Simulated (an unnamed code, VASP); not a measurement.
**Two plane-wave programs on MgSe**

```
Mg Se
1.0
     0.00000    2.96843    2.96843
     2.96843    0.00000    2.96843
     2.96843    2.96843    0.00000
Mg Se
1 1
Direct
  0.00000 0.00000 0.00000
  0.25000 0.25000 0.25000
```

Alike in both runs: task single point; functional PBEsol; k mesh 8 × 8 × 8; occupations gaussian, width 0.02 eV; no spin polarisation.

|  | VASP | unnamed code |
| --- | --- | --- |
| version | VASP 6.6.1 | unnamed code |
| potentials or method | VASP PAW PBE potentials, release 64 (Mg, Se), cutoff 600 eV | scalar-relativistic, plane waves, PAW |
| valence electrons in the cell | 8 | 26 |

```csv
,VASP,unnamed code,unnamed code less VASP
gap on the k mesh at the Fermi level (eV),2.52,2.52,-0.002
least direct gap on the mesh (eV),2.52,2.52,-0.002
pressure (GPa),0.0,0.0,0.00
```

VASP's potentials were made for PBE, not for PBEsol, and the unnamed code warns of the same on its side. VASP's potentials hold 8 valence electrons a cell and the unnamed code's 26, so a difference there can come from the potentials and not from the codes.

How long it took:

- unnamed code: 2 s of wall time on 2 threads of an AMD EPYC 7R13 (Zen 3), started by `dft run input.yaml --threads 2 --pin off --max-ram 32768MiB --backend cpu --events-out ev --progress --plain --runs-dir out`.

Each time is that of a single run on a host shared with other jobs, which can slow it. A run may also have computed things that aren't shown. The unnamed code was a development build.
